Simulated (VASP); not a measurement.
# Fe (P6_3/mmc) in VASP: notebook

Runs on Fe. Level: PBE. Tasks: single point.

Everything below comes from runs of VASP 6.6.1. Logs are shortened: lines on timing, memory, paths and dates and some standing lists are left out, and cuts for length are marked.

## (1) The cell of the first run

The structure is hexagonal, space group P6_3/mmc (No. 194). The conventional cell has a = 2.458 Å, b = 2.458 Å, c = 3.842 Å, α = 90.00°, β = 90.00°, γ = 120.00°. Within 3.2 Å of Fe (site symmetry -6m2) lie 12 Fe at 2.39 to 2.46 Å.

## (2) Single point, PBE (equal xx and yy strain of +1 %)

Contents of INCAR:

```
SYSTEM = Fe
PREC = Accurate
ENCUT = 520
EDIFF = 1E-7
ISMEAR = -1
SIGMA = 0.08
LREAL = .FALSE.
LASPH = .TRUE.
NELM = 60
ALGO = Normal
ISIF = 2
LWAVE = .FALSE.
LCHARG = .TRUE.
GGA = PE
LELF = .TRUE.
LVHAR = .TRUE.
NBANDS = 15
```

Contents of KPOINTS:

```
regular mesh
0
G
  17 17 10
  0 0 0
```

Contents of POSCAR:

```
Fe
1.0
    2.4584991612      0.0000000000      0.0000000000
   -1.2292495806      2.1291227288      0.0000000000
    0.0000000000      0.0000000000      3.8419344700
Fe
2
Direct
    0.3333333333      0.6666666667      0.2500000000
    0.6666666667      0.3333333333      0.7500000000
```

Potentials or basis: VASP PAW PBE potentials, release 64 (Fe).

Run with:

```console
$ cat potpaw_PBE.64/Fe/POTCAR > POTCAR
$ mpirun -np 1 vasp_std > vasp.out
```

OUTCAR:

```text
SYSTEM = Fe
   PREC = Accurate
   ENCUT = 520
   EDIFF = 1E-7
   ISMEAR = -1
   LREAL = .FALSE.
   LASPH = .TRUE.
   NELM = 60
   ISIF = 2
   GGA = PE

 ion  position               nearest neighbor table
   1  0.333  0.667  0.250-   2 2.39   2 2.39   2 2.39   2 2.39   2 2.39   2 2.39
   2  0.667  0.333  0.750-   1 2.39   1 2.39   1 2.39   1 2.39   1 2.39   1 2.39

  LATTYP: Found a hexagonal cell.
 ALAT       =     2.4584991612
 C/A-ratio  =     1.5627153878

  Lattice vectors:

 A1 = (   2.4584991612,   0.0000000000,   0.0000000000)
 A2 = (  -1.2292495806,   2.1291227288,   0.0000000000)
 A3 = (   0.0000000000,   0.0000000000,   3.8419344700)

Analysis of symmetry for initial positions (statically):
=====================================================================
 Subroutine PRICEL returns:
 Original cell was already a primitive cell.

 Routine SETGRP: Setting up the symmetry group for a
 hexagonal supercell.

 Subroutine GETGRP returns: Found 24 space group operations
 (whereof 12 operations were pure point group operations)
 out of a pool of 24 trial point group operations.

The static configuration has the point symmetry D_3d.
 The point group associated with its full space group is D_6h.

Analysis of symmetry for dynamics (positions and initial velocities):
=====================================================================
 Subroutine PRICEL returns:
 Original cell was already a primitive cell.

 Routine SETGRP: Setting up the symmetry group for a
 hexagonal supercell.

 Subroutine GETGRP returns: Found 24 space group operations
 (whereof 12 operations were pure point group operations)
 out of a pool of 24 trial point group operations.

The dynamic configuration has the point symmetry D_3d.
 The point group associated with its full space group is D_6h.

 Subroutine INISYM returns: Found 24 space group operations
 (whereof 12 operations are pure point group operations),
 and found     1 'primitive' translations

----------------------------------------------------------------------------------------

                                     Primitive cell

  volume of cell :      20.1104

  direct lattice vectors                    reciprocal lattice vectors
     2.458499161  0.000000000  0.000000000     0.406752223  0.234838506  0.000000000
    -1.229249581  2.129122729  0.000000000     0.000000000  0.469677011  0.000000000
     0.000000000  0.000000000  3.841934470     0.000000000  0.000000000  0.260285543

  length of vectors
     2.458499161  2.458499161  3.841934470     0.469677011  0.469677011  0.260285543

  position of ions in fractional coordinates (direct lattice)
     0.333333333  0.666666667  0.250000000
     0.666666667  0.333333333  0.750000000

  ion indices of the primitive-cell ions
   primitive index   ion index
                 1           1
                 2           2

----------------------------------------------------------------------------------------

 KPOINTS: regular mesh

Automatic generation of k-mesh.
 Grid dimensions read from file:
 generate k-points for:   17   17   10

 Generating k-lattice:

  Cartesian coordinates                     Fractional coordinates (reciprocal lattice)
     0.023926601  0.013814030  0.000000000     0.058823529 -0.000000000  0.000000000
     0.000000000  0.027628059  0.000000000     0.000000000  0.058823529  0.000000000
     0.000000000  0.000000000  0.026028554     0.000000000  0.000000000  0.100000000

  Length of vectors
     0.027628059  0.027628059  0.026028554

  Shift w.r.t. Gamma in fractional coordinates (k-lattice)
     0.000000000  0.000000000  0.000000000

 Subroutine IBZKPT returns following result:
 ===========================================

 Found    198 irreducible k-points:

 Following reciprocal coordinates:
            Coordinates               Weight
  0.000000  0.000000  0.000000      1.000000
  0.058824 -0.000000  0.000000      6.000000
  0.117647  0.000000  0.000000      6.000000
  0.176471 -0.000000  0.000000      6.000000
  0.235294  0.000000  0.000000      6.000000
  0.294118 -0.000000  0.000000      6.000000
[... 16 lines left out ...]
  0.411765  0.117647  0.000000     12.000000
  0.176471  0.176471  0.000000      6.000000
 [... further k-points ...]
   k-points           NKPTS =    198   k-points in BZ     NKDIM =    198   number of bands    NBANDS=     15
   number of dos      NEDOS =    301   number of ions     NIONS =      2
   total plane-waves  NPLWV =   9720
   dimension x,y,z NGX =    18 NGY =   18 NGZ =   30
   dimension x,y,z NGXF=    36 NGYF=   36 NGZF=   60
   ions per type =               2
   NGX,Y,Z   is equivalent  to a cutoff of  12.17, 12.17, 12.98 a.u.
   NGXF,Y,Z  is equivalent  to a cutoff of  24.34, 24.34, 25.96 a.u.
 SYSTEM =  Fe
   PREC   = accura    normal or accurate (medium, high low for compatibility)
   ISTART =      0    job   : 0-new  1-cont  2-samecut
   ICHARG =      2    charge: 1-file 2-atom 10-const
   ISPIN  =      1    spin polarized calculation?
   LNONCOLLINEAR =      F non collinear calculations
   LSORBIT =      F    spin-orbit coupling
   LASPH  =      T    aspherical Exc in radial PAW
   ENCUT  =  520.0 eV  38.22 Ry    6.18 a.u.   4.57  4.57  7.14*2*pi/ulx,y,z
   NELM   =     60;   NELMIN=  2; NELMDL= -5     # of ELM steps
   EDIFF  = 0.1E-06   stopping-criterion for ELM
   LREAL  =      F    real-space projection
   EDIFFG = 0.1E-05   stopping-criterion for IOM
   NSW    =      0    number of steps for IOM
   IBRION =     -1    ionic relax: 0-MD 1-quasi-New 2-CG
   NFREE  =      0    steps in history (QN), initial steepest desc. (CG)
   ISIF   =      2    stress and relaxation
   ISYM   =      2    0-nonsym 1-usesym 2-fastsym
   POTIM  = 0.5000    time-step for ionic-motion
   TEBEG  =    0.0;   TEEND  =   0.0 temperature during run
   PSTRESS=    0.0 pullay stress
   NELECT =      16.0000    total number of electrons
   NUPDOWN=      -1.0000    fix difference up-down
   EMIN   =  10.00;   EMAX   =-10.00  energy-range for DOS
   EFERMI =   0.00;   METHOD = LEGACY
   ISMEAR =    -1;   SIGMA  =   0.08  broadening in eV -4-tet -1-fermi 0-gaus
   EFERMI_NEDOS =   21; number of points for ismear=-14 and -15
   IALGO  =     38    algorithm
   IMIX   =      4    mixing-type and parameters
     AMIX     =   0.40;   BMIX     =  1.00
     AMIX_MAG =   1.60;   BMIX_MAG =  1.00
  volume/ion in A,a.u.               =      10.06        67.86
  Fermi-wavevector in a.u.,A,eV,Ry     =   1.516962  2.866642 31.309353  2.301172
  Thomas-Fermi vector in A             =   2.626281
   LORBIT       =      0    0 simple, 1 ext, 2 COOP (PROOUT), +10 PAW based schemes
   GGA     = PE    functional components
   LHFCALC =     F    Hartree Fock is set to
   AEXX    =    0.0000 exact exchange contribution
   IVDW    =     0    specifies the selected vdW correction
   LEPSILON=     F    determine dielectric tensor
   LRPA    =     F    only Hartree local field effects (RPA)
 non-spin polarized calculation
  energy-cutoff  :      520.00
  volume of cell :       20.11
 maximum number of plane-waves:       555
   NGX =  9   NGY =  9   NGZ = 15

 number of electron      16.0000006 magnetization

 Free energy of the ion-electron system (eV)
  ---------------------------------------------------
  ext. energy  EPLUGINS =         0.00000000
  ---------------------------------------------------
  free energy    TOTEN  =       -16.32855014 eV

  energy without entropy =      -16.27384599  energy(sigma->0) =      -16.30119806

 E-fermi :   7.0637     XC(G=0): -13.8693

 val. band max:        7.0560014391   @ k =   0.3529   0.2353   0.3000
 cond. band min:       7.0696235945   @ k =   0.2353   0.2353   0.1000
 fundamental gap:      0.0136221554
 Fermi energy:         7.0637413153

 k-point     1 :       0.0000    0.0000    0.0000
  band No.  band energies     occupation
      1      -1.9321      2.00000
      2       2.0522      2.00000
      3       5.3698      2.00000
      4       5.3698      2.00000
      5       5.5854      2.00000
      6       5.8639      2.00000
      7       5.8639      2.00000
      8       6.1444      1.99998
      9       6.1444      1.99998
     10       7.7592      0.00034
     11       7.7866      0.00024
     12       7.7866      0.00024
     13      16.1398      0.00000
     14      28.9127      0.00000
     15      32.6949      0.00000

 k-point     2 :       0.0588   -0.0000    0.0000
  band No.  band energies     occupation
      1      -1.8029      2.00000
      2       2.1353      2.00000
      3       5.1965      2.00000
      4       5.4428      2.00000
      5       5.7281      2.00000
      6       5.8291      2.00000
      7       5.9273      2.00000
      8       6.0583      1.99999
      9       6.0931      1.99999
     10       6.8275      1.90084
     11       7.8125      0.00017
     12       8.8804      0.00000
     13      16.1461      0.00000
     14      28.4088      0.00000
     15      31.0303      0.00000

 k-point     3 :       0.1176    0.0000    0.0000
  band No.  band energies     occupation
      1      -1.4229      2.00000
      2       2.3648      2.00000
      3       4.9108      2.00000
      4       5.6020      2.00000
      5       5.6560      2.00000
      6       5.7124      2.00000
      7       5.9552      2.00000
      8       5.9696      2.00000
      9       6.1114      1.99999
     10       6.3010      1.99986
     11       7.8777      0.00008
     12      10.0943      0.00000
     13      16.1688      0.00000
     14      26.6069      0.00000
     15      29.8497      0.00000
[... 343 lines left out ...]
 k-point    23 :       0.4118    0.1176    0.0000
  band No.  band energies     occupation
      1       2.6602      2.00000
      2       2.7806      2.00000
      3       2.8995      2.00000
      4       4.5686      2.00000
      5       4.9571      2.00000
      6       5.4842      2.00000
      7       6.0510      1.99999
      8       7.8321      0.00013
      9       7.9390      0.00004
     10       8.1107      0.00000
     11      10.0030      0.00000
     12      12.5475      0.00000
     13      18.8303      0.00000
     14      19.4379      0.00000
     15      20.2333      0.00000

 k-point    24 :       0.1765    0.1765    0.0000
  band No.  band energies     occupation
      1       1.0809      2.00000
      2       3.3182      2.00000
      3       3.6920      2.00000
      4       3.8525      2.00000
      5       5.1151      2.00000
      6       5.5706      2.00000
      7       5.9190      2.00000
      8       6.6342      1.99073
      9       7.1511      0.50266
     10       7.6886      0.00081
     11       8.0270      0.00001
     12      14.5636      0.00000
     13      16.5471      0.00000
     14      20.4665      0.00000
     15      21.2500      0.00000

 [... further k-points ...]

------------------------ aborting loop because EDIFF is reached ----------------------------------------

  FORCE on cell =-STRESS in cart. coord.  units (eV):
  Direction    XX          YY          ZZ          XY          YZ          ZX
  --------------------------------------------------------------------------------------
  -------------------------------------------------------------------------------------
  Total        0.2635379      0.2635379      0.9370986     -0.0000000     -0.0000000      0.0000000
  in kB       20.9958250     20.9958250     74.6577973     -0.0000000     -0.0000000      0.0000000
  external PRESSURE =      38.8831491 kB  Pullay stress =       0.0000000 kB

 VOLUME and BASIS-vectors are now :
 -----------------------------------------------------------------------------
  energy-cutoff  :      520.00
  volume of cell :       20.11
      direct lattice vectors                 reciprocal lattice vectors
     2.458499161  0.000000000  0.000000000     0.406752223  0.234838506  0.000000000
    -1.229249581  2.129122729  0.000000000     0.000000000  0.469677011  0.000000000
     0.000000000  0.000000000  3.841934470     0.000000000  0.000000000  0.260285543

 POSITION                                       TOTAL-FORCE (eV/Angst)
 -----------------------------------------------------------------------------------
     -0.00000      1.41942      0.96048        -0.000000      0.000000      0.000000
      1.22925      0.70971      2.88145         0.000000     -0.000000      0.000000
 -----------------------------------------------------------------------------------
    total drift:                                0.000000     -0.000000     -0.000000

  FREE ENERGIE OF THE ION-ELECTRON SYSTEM (eV)
  ---------------------------------------------------
  free  energy   TOTEN  =       -16.3285501372 eV

  energy  without entropy=      -16.2738459866  energy(sigma->0) =      -16.30119806
```

Run time: 44 s. Hardware: 1 thread of Intel Xeon Platinum 8488C (Sapphire Rapids), shared host; peak memory 0.16 GiB.

Results:

```
Free energy            : -16.3286 eV
Pressure               : 3.9 GPa
Band gap on the k mesh : zero (band 8 reaches 7.88 eV, above the bottom of band 9 at 6.06 eV)
```

Levels at points of the mesh, in eV from the Fermi level:
| k point | band 5 | band 6 | band 7 | band 8 | band 9 | band 10 | band 11 | band 12 |
| --- | --- | --- | --- | --- | --- | --- | --- | --- |
| (0.00, 0.00, 0.00) | -1.48 | -1.20 | -1.20 | -0.92 | -0.92 | 0.70 | 0.72 | 0.72 |
| (0.00, 0.00, 0.50) | -1.84 | -1.84 | -1.84 | -1.84 | 0.33 | 0.33 | 0.33 | 0.33 |

Caveat: the cell differs from its parent crystal (equal xx and yy strain of +1 %); the run has no spin polarisation. Spin polarisation is off, so any magnetic state and its effect on volume and gap are missing.

## (3) Single point, PBE (equal xx and yy strain of +3 %)

Contents of INCAR:

```
ALGO = Normal ; EDIFF = 1E-6
ENCUT = 520 ; GGA = PE
ISIF = 2 ; ISMEAR = -1
LASPH = T ; LCHARG = F
LREAL = F ; LWAVE = F
NBANDS = 15 ; NELM = 80
PREC = Accurate ; SIGMA = 0.08
```

Contents of KPOINTS:

```
k-points
0
Gamma
  17 17 10
```

Contents of POSCAR:

```
Fe
1.0
    2.5071823129      0.0000000000      0.0000000000
   -1.2535911564      2.1712835749      0.0000000000
    0.0000000000      0.0000000000      3.8419344700
Fe
2
Direct
    0.3333333333      0.6666666667      0.2500000000
    0.6666666667      0.3333333333      0.7500000000
```

Potentials or basis: VASP PAW PBE potentials, release 64 (Fe).

Run with:

```console
$ cat potpaw_PBE.64/Fe/POTCAR > POTCAR
$ mpirun -np 1 vasp_std > vasp.out
```

It took 44 s on 1 thread of Intel Xeon Platinum 8488C (Sapphire Rapids), shared host; peak memory 0.17 GiB.

Results (log left out):

| Property | Result |
| --- | --- |
| Free energy | -16.3055 eV |
| Pressure | -6.7 GPa |
| Band gap on the k mesh | zero (band 8 reaches 7.36 eV, above the bottom of band 9 at 5.61 eV) |

Stress tensor (GPa, compression positive):
```
-10.69   0.00   0.00
  0.00 -10.69   0.00
  0.00   0.00   1.34
```

Levels at points of the mesh, in eV from the Fermi level:
```csv
k point,band 4,band 5,band 6,band 7,band 8,band 9,band 10,band 11,band 12,band 13
"(0.00, 0.00, 0.00)",-1.61,-1.28,-1.12,-1.12,-0.96,-0.96,0.69,0.69,0.93,8.96
"(0.00, 0.00, 0.50)",-1.87,-1.78,-1.78,-1.78,-1.78,0.32,0.32,0.32,0.32,17.61
```

Caveat: the cell differs from its parent crystal (equal xx and yy strain of +3 %); the run has no spin polarisation.

## (4) Single point, PBE (volume scaled by 0.9405)

Contents of INCAR:

```
  ALGO = Normal
  EDIFF = 1E-6
  ENCUT = 520
  GGA = PE
  ISIF = 2
  ISMEAR = -1
  LASPH = T
  LCHARG = F
  LREAL = F
  LWAVE = F
  NBANDS = 15
  NELM = 60
  PREC = Accurate
  SIGMA = 0.08
```

KPOINTS is that of step 3.

Contents of POSCAR:

```
Fe
1.0
    2.3848896599      0.0000000000      0.0000000000
   -1.1924448299      2.0653750307      0.0000000000
    0.0000000000      0.0000000000      3.7641728074
Fe
2
Direct
    0.3333333333      0.6666666667      0.2500000000
    0.6666666667      0.3333333333      0.7500000000
```

Run with:

```console
$ cat potpaw_PBE.64/Fe/POTCAR > POTCAR
$ mpirun -np 1 vasp_std > vasp.out
```

Run time: 43 s. Hardware: 1 thread of Intel Xeon Platinum 8488C (Sapphire Rapids), shared host; peak memory 0.15 GiB.

It converged, with:

| Item | Value |
| --- | --- |
| Free energy | -16.1587 eV |
| Pressure | 33.6 GPa |
| Band gap on the k mesh | zero (band 8 reaches 9.00 eV, above the bottom of band 9 at 6.91 eV) |

Stress tensor (GPa, compression positive):
```
32.92  0.00  0.00
 0.00 32.92  0.00
 0.00  0.00 35.10
```

Levels at points of the mesh, in eV from the Fermi level:
```
           k point  band 5  band 6  band 7  band 8  band 9  band 10  band 11  band 12
(0.00, 0.00, 0.00)   -1.74   -1.36   -1.36   -0.98   -0.98     0.61     0.81     0.81
(0.00, 0.00, 0.50)   -2.04   -2.04   -2.04   -2.04    0.37     0.37     0.37     0.37
```

Caveat: the run has no spin polarisation. Spin polarisation is off, so any magnetic state and its effect on volume and gap are missing.

## (5) Single point, PBE (volume scaled by 1.02)

Contents of INCAR:

```
SYSTEM = Fe
ALGO = Normal ; EDIFF = 1E-6
ENCUT = 520 ; GGA = PE
ISIF = 2 ; ISMEAR = -1
LASPH = .True. ; LCHARG = .True.
LELF = .True. ; LREAL = .False.
LVHAR = .True. ; LWAVE = .False.
NBANDS = 15 ; NELM = 60
PREC = Accurate ; SIGMA = 0.08
```

Contents of KPOINTS:

```
k-points
0
Gamma
  17 17 10
  0 0 0
```

Contents of POSCAR:

```
Fe
1.0
    2.4502783040      0.0000000000      0.0000000000
   -1.2251391520      2.1220032576      0.0000000000
    0.0000000000      0.0000000000      3.8673784861
Fe
2
Direct
    0.3333333333      0.6666666667      0.2500000000
    0.6666666667      0.3333333333      0.7500000000
```

Run with:

```console
$ cat potpaw_PBE.64/Fe/POTCAR > POTCAR
$ mpirun -np 1 vasp_std > vasp.out
```

Wall time 39 s (1 thread of Intel Xeon Platinum 8488C (Sapphire Rapids), shared host); peak memory 0.16 GiB.

The run converged. Its results:

| Quantity | Value |
| --- | --- |
| Free energy | -16.3311 eV |
| Pressure | 3.8 GPa |
| Band gap on the k mesh | zero (band 8 reaches 7.91 eV, above the bottom of band 9 at 6.06 eV) |

Stress tensor (GPa, compression positive):
```
3.54 0.00 0.00
0.00 3.54 0.00
0.00 0.00 4.40
```

Levels at points of the mesh, in eV from the Fermi level:
| k point | band 6 | band 7 | band 8 | band 9 | band 10 | band 11 |
| --- | --- | --- | --- | --- | --- | --- |
| (0.00, 0.00, 0.00) | -1.21 | -1.21 | -0.87 | -0.87 | 0.57 | 0.72 |
| (0.00, 0.00, 0.50) | -1.81 | -1.81 | -1.81 | 0.33 | 0.33 | 0.33 |

Caveat: the run has no spin polarisation.

## (6) Overview

```csv
cell,gap on the mesh (eV),pressure (GPa)
"a = 2.458, b = 2.458, c = 3.842 Å, angles 90.0, 90.0, 120.0°, 2 atoms",none,3.9
"a = 2.507, b = 2.507, c = 3.842 Å, angles 90.0, 90.0, 120.0°, 2 atoms",none,-6.7
"a = 2.385, b = 2.385, c = 3.764 Å, angles 90.0, 90.0, 120.0°, 2 atoms",none,33.6
"a = 2.450, b = 2.450, c = 3.867 Å, angles 90.0, 90.0, 120.0°, 2 atoms",none,3.8
```

Alike in all rows: task single point; level PBE; potentials or basis VASP PAW PBE potentials, release 64 (Fe); no spin polarisation; k mesh 17 × 17 × 10; cutoff (eV) 520; smearing fermi-dirac 0.08 eV.

Caveats: the run has no spin polarisation.

Absolute energies hang on the potentials; compare differences alone.
